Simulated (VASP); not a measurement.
# Al13Si3C3N13 (P1) in VASP: single point with r2SCAN

Aim: the single point of Al13Si3C3N13 with r2SCAN.

Everything below comes from runs of VASP 6.6.1. Logs are shortened: lines on timing, memory, paths and dates and some standing lists are left out, and cuts for length are marked.

**1. The cell of the first run**

The typed cell holds 96 atoms: a = 9.429 Å, b = 10.850 Å, c = 9.946 Å, α = 90.00°, β = 90.00°, γ = 90.00°.

**2. Single point, r2SCAN**

The input, POSCAR:

```
Al13Si3C3N13
1.0
    9.4288980000      0.0000000000      0.0000000000
    0.0000000000     10.8501720000      0.0000000000
    0.0000000000      0.0000000000      9.9456760000
Al Si C N
39 9 9 39
Direct
    0.1661520000      0.0836010000      0.2546200000
    0.1692810000      0.0861590000      0.7451250000
    0.9996180000      0.3287370000      0.2519470000
    0.9997310000      0.3352840000      0.7380710000
    0.4996200000      0.0833110000      0.2546920000
    0.4997100000      0.0901340000      0.7465880000
    0.3322490000      0.3288700000      0.2518410000
    0.3315660000      0.3382090000      0.7419490000
    0.1634270000      0.5841710000      0.2492580000
    0.1652890000      0.5790170000      0.7484720000
    0.9997330000      0.8348730000      0.2488310000
    0.9997260000      0.8309050000      0.7499740000
    0.8332280000      0.0835760000      0.2546830000
    0.8301190000      0.0861640000      0.7451200000
    0.6669380000      0.3288440000      0.2519700000
    0.6678920000      0.3381480000      0.7419580000
    0.4997290000      0.5803570000      0.2414040000
    0.3335300000      0.8347020000      0.2434950000
    0.8359420000      0.5841620000      0.2492650000
    0.8341880000      0.5790410000      0.7485010000
    0.6659430000      0.8347260000      0.2435100000
    0.9997150000      0.1625770000      0.4937050000
    0.9998700000      0.1719550000      0.0046900000
    0.3338090000      0.1651960000      0.4924130000
    0.3310860000      0.1649990000      0.0072100000
    0.1669620000      0.4170190000      0.4831420000
    0.1676860000      0.4055740000      0.0137040000
    0.9997360000      0.6681500000      0.5005470000
    0.9997810000      0.6654790000      0.0045890000
    0.6655680000      0.1651580000      0.4923580000
    0.6685190000      0.1648940000      0.0073880000
    0.4996930000      0.4206470000      0.4907790000
    0.3346890000      0.6678490000      0.4940910000
    0.1693170000      0.9144470000      0.4982540000
    0.8324390000      0.4170320000      0.4831520000
    0.8320310000      0.4054150000      0.0138360000
    0.6647860000      0.6678600000      0.4941230000
    0.4997310000      0.9138640000      0.4959180000
    0.8301860000      0.9144370000      0.4982920000
    0.4997370000      0.5901600000      0.7506760000
    0.3357470000      0.8309550000      0.7509570000
    0.6637140000      0.8309780000      0.7509940000
    0.4998990000      0.3794370000      0.0154800000
    0.3329070000      0.6689570000      0.0006640000
    0.1606630000      0.9241260000      0.0032410000
    0.6666680000      0.6689680000      0.0006820000
    0.4998100000      0.9223450000      0.0014450000
    0.8389890000      0.9241920000      0.0032600000
    0.9996780000      0.1554330000      0.1954810000
    0.3332910000      0.1561890000      0.1979480000
    0.1670130000      0.4198190000      0.2063860000
    0.6660550000      0.1561500000      0.1981750000
    0.4996510000      0.4165350000      0.1885810000
    0.8321470000      0.4197870000      0.2065000000
    0.9998740000      0.3375140000      0.9303110000
    0.3394690000      0.3339700000      0.9347380000
    0.6602660000      0.3337240000      0.9348000000
    0.9997000000      0.1565410000      0.6869910000
    0.3344310000      0.1651590000      0.6866110000
    0.1687840000      0.4224650000      0.6783100000
    0.9997040000      0.6739220000      0.1911290000
    0.9997500000      0.6679140000      0.6950150000
    0.6649400000      0.1651110000      0.6865530000
    0.4997060000      0.4422200000      0.6872220000
    0.3358340000      0.6732630000      0.1749210000
    0.3437470000      0.6749610000      0.6953170000
    0.1672020000      0.9073350000      0.1764150000
    0.1809400000      0.9041040000      0.6948880000
    0.8306910000      0.4224670000      0.6783750000
    0.6636450000      0.6732800000      0.1749240000
    0.6557510000      0.6749850000      0.6953440000
    0.4997360000      0.9071260000      0.1737280000
    0.4997340000      0.9024310000      0.6984720000
    0.8323090000      0.9073490000      0.1764310000
    0.8185440000      0.9041360000      0.6949600000
    0.1676720000      0.0758250000      0.4496950000
    0.1684240000      0.0681830000      0.9350220000
    0.9996910000      0.3292660000      0.4520130000
    0.4996400000      0.0750280000      0.4504350000
    0.4997700000      0.0660880000      0.9348530000
    0.3374630000      0.3327130000      0.4507630000
    0.1677850000      0.5937750000      0.4438300000
    0.1785930000      0.6055210000      0.9374670000
    0.9997430000      0.8360390000      0.4423850000
    0.9997330000      0.8446650000      0.9445250000
    0.8317420000      0.0758000000      0.4497410000
    0.8312040000      0.0682690000      0.9350440000
    0.6618940000      0.3327070000      0.4508770000
    0.4997360000      0.5908610000      0.4345830000
    0.4997720000      0.6214860000      0.9279310000
    0.3347070000      0.8330510000      0.4345790000
    0.3330880000      0.8367840000      0.9379420000
    0.8316760000      0.5937880000      0.4438220000
    0.8209810000      0.6056570000      0.9374820000
    0.6647690000      0.8330650000      0.4345920000
    0.6663220000      0.8368640000      0.9379340000
```

The input, INCAR.step1:

```
PREC     = Accurate       # precision mode
ENCUT    = 520            # plane-wave cutoff, eV
ISMEAR   = -1             # smearing method
SIGMA    = 0.05           # smearing width, eV
LREAL    = Auto         
LASPH    = T              # aspherical terms in the spheres
NELM     = 80             # most SCF steps
NBANDS   = 246            # bands
ISYM     = 0            
GGA      = PE             # functional
ALGO     = Normal         # electronic algorithm
EDIFF    = 1E-4           # SCF threshold, eV
LWAVE    = T              # write WAVECAR
LCHARG   = F              # write CHGCAR
```

The input, INCAR.step2:

```
PREC     = Accurate       # precision mode
ENCUT    = 520            # plane-wave cutoff, eV
EDIFF    = 1E-6           # SCF threshold, eV
ISMEAR   = -1             # smearing method
SIGMA    = 0.05           # smearing width, eV
LREAL    = Auto         
LASPH    = T              # aspherical terms in the spheres
NELM     = 80             # most SCF steps
ALGO     = Normal         # electronic algorithm
ISIF     = 2              # what is computed and relaxed
LWAVE    = F              # write WAVECAR
LCHARG   = T              # write CHGCAR
METAGGA  = R2SCAN         # meta-GGA
LMIXTAU  = T            
LELF     = T              # ELF
LVHAR    = T            
NBANDS   = 246            # bands
ISYM     = 0            
ISTART   = 1
```

The input, KPOINTS:

```
Automatic mesh
0
Gamma
  1 1 1
  0.25 0.25 0.25
```

Potentials or basis: VASP PAW PBE potentials, release 64 (Al, Si, C, N).

Started as:

```
$ cat potpaw_PBE.64/Al/POTCAR potpaw_PBE.64/Si/POTCAR potpaw_PBE.64/C/POTCAR potpaw_PBE.64/N/POTCAR > POTCAR
$ cp INCAR.step1 INCAR
$ mpirun -np 1 vasp_std > vasp.out
$ cp INCAR.step2 INCAR
$ mpirun -np 1 vasp_std > vasp.out
```

OUTCAR:

```text
PREC = Accurate
   ENCUT = 520
   EDIFF = 1E-6
   ISMEAR = -1
   LREAL = Auto
   LASPH = T
   NELM = 80
   ISIF = 2
   METAGGA = R2SCAN
   ISYM = 0
   ISTART = 1

 ion  position               nearest neighbor table
   1  0.166  0.084  0.255-  49 1.85  50 1.85  76 1.94  67 2.06  22 2.98  24 2.98  34 3.04  45 3.04
                            25 3.04   7 3.09   3 3.09  23 3.09  11 3.12  18 3.13  13 3.14   5 3.14
   2  0.169  0.086  0.745-  58 1.86  59 1.87  77 1.90  68 2.04  24 3.08  22 3.08  34 3.08  45 3.11
                             6 3.12   8 3.13  25 3.14   4 3.14  23 3.18  41 3.18  14 3.20  12 3.20
   3  1.000  0.329  0.252-  51 1.92  54 1.92  49 1.96  78 1.99  35 2.95  26 2.95  36 2.97  27 2.97
                            23 2.99  22 3.01  13 3.09   1 3.09   7 3.14  15 3.14  19 3.17   9 3.17
   4  1.000  0.335  0.738-  55 1.91  69 1.95  60 1.95  58 2.00  22 3.07  10 3.07  20 3.07  26 3.11
                            35 3.11   8 3.13  16 3.13   2 3.14  14 3.14  23 3.19  36 3.26  27 3.26
   5  0.500  0.083  0.255-  52 1.84  50 1.84  79 1.95  72 2.07  24 2.97  30 2.97  38 3.02  25 3.06
                            31 3.06  47 3.06  15 3.10   7 3.10  18 3.12  21 3.12   1 3.14  13 3.15
   6  0.500  0.090  0.747-  63 1.86  59 1.86  80 1.89  73 2.09  24 3.08  30 3.08  14 3.12   2 3.12
                            47 3.12  16 3.12   8 3.12  38 3.14  25 3.15  31 3.15  42 3.21  41 3.21
   7  0.332  0.329  0.252-  51 1.90  53 1.95  50 1.95  81 1.98  43 2.89  26 2.94  27 2.95  24 2.98
                            25 3.01  32 3.02   1 3.09   5 3.10   3 3.14  17 3.15  15 3.16   9 3.19
   8  0.332  0.338  0.742-  60 1.90  56 1.92  59 1.96  64 2.02  10 3.05  32 3.09  24 3.11   6 3.12
                            26 3.12   4 3.13   2 3.13  40 3.16  16 3.17  43 3.18  27 3.20  25 3.24
   9  0.163  0.584  0.249-  51 1.83  61 1.91  82 1.94  65 2.03  26 2.95  29 3.01  27 3.04  33 3.06
[... 57 lines left out ...]
  38  0.500  0.914  0.496-  79 1.81  95 1.89  91 1.89  73 2.02   5 3.02  21 3.08  18 3.08  37 3.09
                            33 3.09  41 3.10  42 3.10  34 3.12  39 3.12   6 3.14  30 3.14  24 3.14
  39  0.830  0.914  0.498-  86 1.82  84 1.89  95 1.90  75 1.96  13 3.04  11 3.08  14 3.08  21 3.09
                            37 3.10  42 3.10  12 3.11  28 3.11  38 3.12  22 3.13  30 3.13  34 3.20
  40  0.500  0.590  0.751-  64 1.72  90 1.80  66 1.82  71 1.82  41 3.04  42 3.04  44 3.06  46 3.06
                            37 3.11  33 3.11  10 3.16  20 3.16   8 3.16  16 3.16  32 3.17
  41  0.336  0.831  0.751-  68 1.75  66 1.78  73 1.81  92 1.86  40 3.04  44 3.04  42 3.09  47 3.10
                            34 3.10  38 3.10  33 3.11  12 3.17  10 3.17   2 3.18   6 3.21
  42  0.664  0.831  0.751-  75 1.75  71 1.78  73 1.81  96 1.86  40 3.04  46 3.04  41 3.09  47 3.09
                            39 3.10  38 3.10  37 3.11  12 3.17  20 3.17  14 3.18   6 3.21
  43  0.500  0.379  0.015-  53 1.77  57 1.78  56 1.78  31 2.82  25 2.82  15 2.88   7 2.89  17 3.13
                            36 3.14  27 3.15  16 3.18   8 3.18
  44  0.333  0.669  0.001-  83 1.73  65 1.73  90 1.81  92 1.92  18 3.01  17 3.02  41 3.04  40 3.06
                             9 3.08  10 3.12  29 3.14  46 3.15
  45  0.161  0.924  0.003-  77 1.71  67 1.73  85 1.84  92 1.99  48 3.03  11 3.03   1 3.04  18 3.05
                            25 3.07  23 3.09  12 3.11   2 3.11  29 3.19
  46  0.667  0.669  0.001-  94 1.73  70 1.73  90 1.81  96 1.93  21 3.01  17 3.02  42 3.04  40 3.06
                            19 3.08  20 3.12  29 3.14  44 3.15
[... 340 lines left out ...]
  Thomas-Fermi vector in A             =   2.319305
   LORBIT       =      0    0 simple, 1 ext, 2 COOP (PROOUT), +10 PAW based schemes
   METAGGA = R2SCAN    functional components
   LHFCALC =     F    Hartree Fock is set to
   AEXX    =    0.0000 exact exchange contribution
   IVDW    =     0    specifies the selected vdW correction
   LEPSILON=     F    determine dielectric tensor
   LRPA    =     F    only Hartree local field effects (RPA)
 non-spin polarized calculation
  energy-cutoff  :      520.00
  volume of cell :     1017.49
 maximum number of plane-waves:     27410
 NGX is ok and might be reduce to    70

 number of electron     384.0000005 magnetization

 Free energy of the ion-electron system (eV)
  ---------------------------------------------------
  ext. energy  EPLUGINS =         0.00000000
  ---------------------------------------------------
  free energy    TOTEN  =      -901.28863035 eV

  energy without entropy =     -901.28862953  energy(sigma->0) =     -901.28862994

 E-fermi :   9.4352     XC(G=0): -11.4320

 val. band max:        8.6766564606   @ k =  -0.2500  -0.2500   0.2500
 cond. band min:      10.1928331232   @ k =  -0.2500   0.2500  -0.2500
 fundamental gap:      1.5161766625
 Fermi energy:         9.4351981743

 k-point     1 :       0.2500    0.2500    0.2500
  band No.  band energies     occupation
      1     -12.4692      2.00000
      2     -11.6471      2.00000
      3     -11.2711      2.00000
      4     -10.9686      2.00000
      5     -10.7493      2.00000
      6     -10.4028      2.00000
[... 817 lines left out ...]
    203      11.7411      0.00000
    204      11.8065      0.00000
 [bands above 204 left out]

------------------------ aborting loop because EDIFF is reached ----------------------------------------

  FORCE on cell =-STRESS in cart. coord.  units (eV):
  Direction    XX          YY          ZZ          XY          YZ          ZX
  --------------------------------------------------------------------------------------
  -------------------------------------------------------------------------------------
  Total      -10.0382682     -8.2568571     -7.9676447     -0.0005341     -1.4015859      0.0115368
  in kB      -15.8065652    -13.0015006    -12.5460980     -0.0008410     -2.2069801      0.0181662
  external PRESSURE =     -13.7847213 kB  Pullay stress =       0.0000000 kB

 VOLUME and BASIS-vectors are now :
 -----------------------------------------------------------------------------
  energy-cutoff  :      520.00
  volume of cell :     1017.49
      direct lattice vectors                 reciprocal lattice vectors
     9.428898000  0.000000000  0.000000000     0.106056933  0.000000000  0.000000000
     0.000000000 10.850172000  0.000000000     0.000000000  0.092164438  0.000000000
     0.000000000  0.000000000  9.945676000     0.000000000  0.000000000  0.100546207

 POSITION                                       TOTAL-FORCE (eV/Angst)
 -----------------------------------------------------------------------------------
      1.56663      0.90709      2.53237         0.005649      0.140229     -0.019412
      1.59613      0.93484      7.41077        -0.007087      0.052861      0.016280
      9.42530      3.56685      2.50578         0.004770      0.042390      0.021732
      9.42636      3.63789      7.34062         0.001713      0.020582      0.076615
      4.71087      0.90394      2.53308         0.001243      0.144664     -0.024876
      4.71171      0.97797      7.42532        -0.001647      0.064353      0.016773
[... 88 lines left out ...]
      6.26804      9.03890      4.32231        -0.008855     -0.005507      0.002925
      6.28268      9.08012      9.32839        -0.024388     -0.023473     -0.074454
 -----------------------------------------------------------------------------------
    total drift:                               -0.002162     -0.017213     -0.072133

  FREE ENERGIE OF THE ION-ELECTRON SYSTEM (eV)
  ---------------------------------------------------
  free  energy   TOTEN  =      -901.2886303485 eV

  energy  without entropy=     -901.2886295255  energy(sigma->0) =     -901.28862994
```

Wall time 3 h (1 thread of Oxide Virtual Turin-like, shared host); peak memory 1.4 GiB.

Results:

* Free energy: -901.2886 eV
* Pressure: -1.4 GPa
* Largest force: 0.212 eV/Å
* Band gap on the k mesh: 1.52 eV

Forces on the atoms (eV/Å):
```
Al   0.006  0.140 -0.019
Al  -0.007  0.053  0.016
Al   0.005  0.042  0.022
Al   0.002  0.021  0.077
Al   0.001  0.145 -0.025
Al  -0.002  0.064  0.017
Al  -0.043  0.028  0.008
Al  -0.046  0.012  0.056
Al  -0.029 -0.137  0.029
Al  -0.039 -0.036  0.004
Al   0.002 -0.073 -0.021
Al   0.000 -0.068  0.002
Al   0.003  0.139 -0.018
Al   0.008  0.055  0.018
Al   0.052  0.027  0.007
Al   0.048  0.015  0.057
Al  -0.001 -0.084 -0.002
Al  -0.002 -0.037 -0.020
Al   0.036 -0.134  0.028
Al   0.041 -0.037  0.005
Al   0.008 -0.036 -0.021
Al  -0.004  0.041  0.029
Al  -0.004  0.068  0.064
Al  -0.003  0.029  0.018
Al  -0.006  0.035  0.060
Al  -0.009 -0.060  0.021
Al  -0.029 -0.098  0.049
Al   0.001 -0.032 -0.007
Al  -0.003  0.011  0.059
Al   0.001  0.029  0.018
Al   0.005  0.036  0.059
Al  -0.004 -0.063  0.011
Al  -0.027 -0.020 -0.073
Al  -0.003  0.061 -0.037
Al   0.006 -0.061  0.024
Al   0.018 -0.101  0.042
Al   0.022 -0.019 -0.074
Al  -0.001  0.063 -0.077
Al   0.000  0.061 -0.036
Si   0.001 -0.060  0.007
Si  -0.049  0.008 -0.063
Si   0.052  0.008 -0.065
Si  -0.011 -0.162  0.070
Si  -0.061 -0.091  0.069
Si  -0.053  0.135  0.079
Si   0.049 -0.083  0.066
Si  -0.007  0.182  0.109
Si   0.041  0.138  0.079
C    0.000 -0.054 -0.004
C    0.009 -0.064 -0.012
C    0.016  0.047 -0.061
C   -0.007 -0.064 -0.022
C    0.004  0.027 -0.110
C   -0.004  0.048 -0.067
C   -0.005 -0.023  0.041
C    0.062 -0.004  0.066
C   -0.063  0.017  0.062
N    0.002 -0.042 -0.005
N    0.018 -0.051  0.016
N    0.022  0.042  0.062
N    0.000  0.031 -0.048
N   -0.002  0.037 -0.007
N   -0.012 -0.048  0.019
N    0.005  0.059  0.019
N    0.014  0.050 -0.081
N    0.018  0.059 -0.005
N    0.000 -0.017 -0.060
N    0.027 -0.031 -0.001
N   -0.027  0.043  0.058
N   -0.016  0.050 -0.079
N   -0.020  0.055 -0.006
N    0.000 -0.030 -0.071
N   -0.002 -0.042 -0.011
N   -0.006 -0.015 -0.062
N   -0.031 -0.036 -0.008
N    0.005 -0.058 -0.020
N    0.012 -0.126  0.024
N    0.000 -0.002 -0.033
N    0.004 -0.061 -0.020
N    0.001 -0.162  0.014
N    0.021  0.010 -0.025
N    0.015  0.060 -0.002
N    0.057  0.091 -0.007
N   -0.001  0.001 -0.011
N    0.010  0.006 -0.049
N   -0.001 -0.055 -0.021
N   -0.018 -0.140  0.029
N   -0.016  0.010 -0.030
N    0.001  0.032  0.020
N    0.004  0.102 -0.052
N    0.010 -0.005  0.001
N    0.035 -0.015 -0.080
N   -0.016  0.059  0.003
N   -0.059  0.081 -0.012
N   -0.009 -0.006  0.003
N   -0.024 -0.023 -0.074
```

Stress tensor (GPa, compression positive):
```
-1.58  0.00  0.00
 0.00 -1.30 -0.22
 0.00 -0.22 -1.25
```

Levels at points of the mesh, in eV from the valence-band top:
```tsv
k point	band 188	band 189	band 190	band 191	band 192	band 193	band 194	band 195	band 196	band 197
(0.25, 0.25, 0.25)	-1.06	-0.94	-0.80	-0.52	0.00	1.52	1.88	2.13	2.26	2.34
```

Caveat: the PAW data sets were made with another functional, which shifts forces and pressure a little; a shifted mesh leaves out Γ, where band edges can lie.
